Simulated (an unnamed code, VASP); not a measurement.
**One calculation of Ti2H3, two programs**

File INCAR:

```
SYSTEM = Ti2H3
PREC = Accurate ; ENCUT = 600
EDIFF = 1E-6 ; ISMEAR = 0
SIGMA = 0.1 ; LREAL = .False.
LASPH = .True. ; NELM = 80
ALGO = Normal ; ISIF = 3
LWAVE = .False. ; LCHARG = .False.
GGA = PE ; IBRION = 2
NSW = 90 ; EDIFFG = -0.04
```

File KPOINTS:

```
Automatic mesh
0
Gamma
  6 6 4
  0 0 0
```

The input POSCAR:

```
Ti2H3
1.0
    3.3853769325      0.0000000000      0.0000000000
   -1.6926884663      2.9318224249      0.0000000000
    0.0000000000      0.0000000000      4.0875304462
Ti H
2 3
Direct
    0.3333333333      0.6666666667      0.1380000000
    0.6666666667      0.3333333333      0.8620000000
    0.0000000000      0.0000000000      0.0000000000
    0.3333333333      0.6666666667      0.6250000000
    0.6666666667      0.3333333333      0.3750000000
```

Input for the unnamed code:

```yaml
crystal:
  lattice:
    - [3.3853769325, 0.0, 0.0]
    - [-1.6926884663, 2.9318224249, 0.0]
    - [0.0, 0.0, 4.0875304462]
  atoms:
    - { symbol: Ti, position: [0.3333333333, 0.6666666667, 0.138] }
    - { symbol: Ti, position: [0.6666666667, 0.3333333333, 0.862] }
    - { symbol: H, position: [0.0, 0.0, 0.0] }
    - { symbol: H, position: [0.3333333333, 0.6666666667, 0.625] }
    - { symbol: H, position: [0.6666666667, 0.3333333333, 0.375] }
basis:
  ecutwfc: 420
kpoints:
  mp_grid: { grid: [6, 6, 4] }
hamiltonian:
  xc: pbe
scf:
  occupations: { method: gaussian, width: 0.1 }
  lower_state_search: "off"
output:
  forces: true
  stress: true
  eigenvalues: true
relax:
  adjacent_minimum: "off"
  f_tol: 0.04
  max_steps: 70
  cell: { stress_tol: 0.4 }
```

Alike in both runs: task relaxation of cell and atoms; functional PBE; k mesh 6 × 6 × 4; occupations gaussian, width 0.1 eV; no spin polarisation.

|  | VASP | unnamed code |
| --- | --- | --- |
| version | VASP 6.6.1 | unnamed code |
| potentials or method | VASP PAW PBE potentials, release 64 (Ti_sv, H), cutoff 600 eV | scalar-relativistic, plane waves, PAW |
| valence electrons in the cell | 27 | 27 |

|  | VASP | unnamed code | unnamed code less VASP |
| --- | --- | --- | --- |
| gap on the k mesh at the Fermi level, each at its own relaxed structure (eV) | none | none | - |
| relaxed volume (Å³/atom) | 8.04 | 8.05 | +0.006 |
| relaxed length of the cell vector where the two differ most (Å) | 5.128 | 5.149 | +0.0212 |

A gap of «none» marks a metal or a gap that the smearing closes.

The k mesh is coarse, so the values compare programs but aren't converged.

Time and hardware:

- unnamed code: 10 s of wall time on 1 thread of an Intel Xeon 6975P-C (Granite Rapids), started by `dft run input.yaml --threads 1 --pin off --max-ram 2560MiB --backend cpu --events-out ev --progress --plain --runs-dir out`.

Each time is that of a single run on a host shared with other jobs, which can slow it. The unnamed code's time covers its whole relaxation, of 13 steps. The unnamed code was a development build. These times show the scale of the cost.
